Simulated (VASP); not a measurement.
Write the native input for VASP 6.6.1 that does the following.

- Task: single point
- Functional: PBE
- Potentials or basis: VASP PAW PBE potentials, release 64 (Ti_sv, Al, Ni)
- Cutoff: 520 eV
- k mesh: 12 × 12 × 8
- Occupations: gaussian, width 0.1 eV
- Spin: no spin polarisation
- Dipole correction: no
- Further INCAR settings: ALGO = Fast; EDIFF = 1e-06; NBANDS = 30

The structure of TiAl3Ni2 lies in POSCAR:

```
TiAl3Ni2
1.0
    4.3012956188      0.0000000297      0.0000000000
   -2.1506478351      3.7250312602      0.0000000000
    0.0000000000      0.0000000000      5.6481011048
Ti Al Ni
1 3 2
Direct
    0.0000000000      0.0000000000      0.5000000000
    0.3333333333      0.6666666667      0.2582978660
    0.6666666667      0.3333333333      0.7417021340
    0.0000000000      0.0000000000      0.0000000000
    0.3333333333      0.6666666667      0.7465201615
    0.6666666667      0.3333333333      0.2534798385
```

These files were run (other wordings do the same):

INCAR

```
SYSTEM = TiAl3Ni2
PREC     = Accurate       ! precision mode
ENCUT    = 520            ! plane-wave cutoff, eV
EDIFF    = 1E-6           ! SCF threshold, eV
ISMEAR   = 0              ! smearing method
SIGMA    = 0.1            ! smearing width, eV
LREAL    = .FALSE.        ! projectors in reciprocal space
LASPH    = .TRUE.         ! aspherical terms in the spheres
NELM     = 60             ! most SCF steps
ALGO     = Fast           ! electronic algorithm
ISIF     = 2              ! what is computed and relaxed
LWAVE    = .FALSE.        ! write WAVECAR
LCHARG   = .FALSE.        ! write CHGCAR
GGA      = PE             ! functional
NBANDS   = 30             ! bands
```

KPOINTS

```
regular mesh
0
G
  12 12 8
  0 0 0
```

Potentials or basis: VASP PAW PBE potentials, release 64 (Ti_sv, Al, Ni).

Launch:

```sh
$ cat potpaw_PBE.64/Ti_sv/POTCAR potpaw_PBE.64/Al/POTCAR potpaw_PBE.64/Ni/POTCAR > POTCAR
$ mpirun -np 1 vasp_std > vasp.out
```

It gave:

The pressure is -10.2 GPa and the largest force is 0.005 eV/Å. The band gap on the k mesh is zero (an odd number of electrons rules out a gap without spin polarisation).

Caveat: the cell stands under tension.

Run time: 11 min on 1 thread of Intel(R) Xeon(R) Platinum 8175M CPU @ 2.50GHz (Skylake/Cascade Lake), with other jobs on the host, peak memory 0.45 GiB.
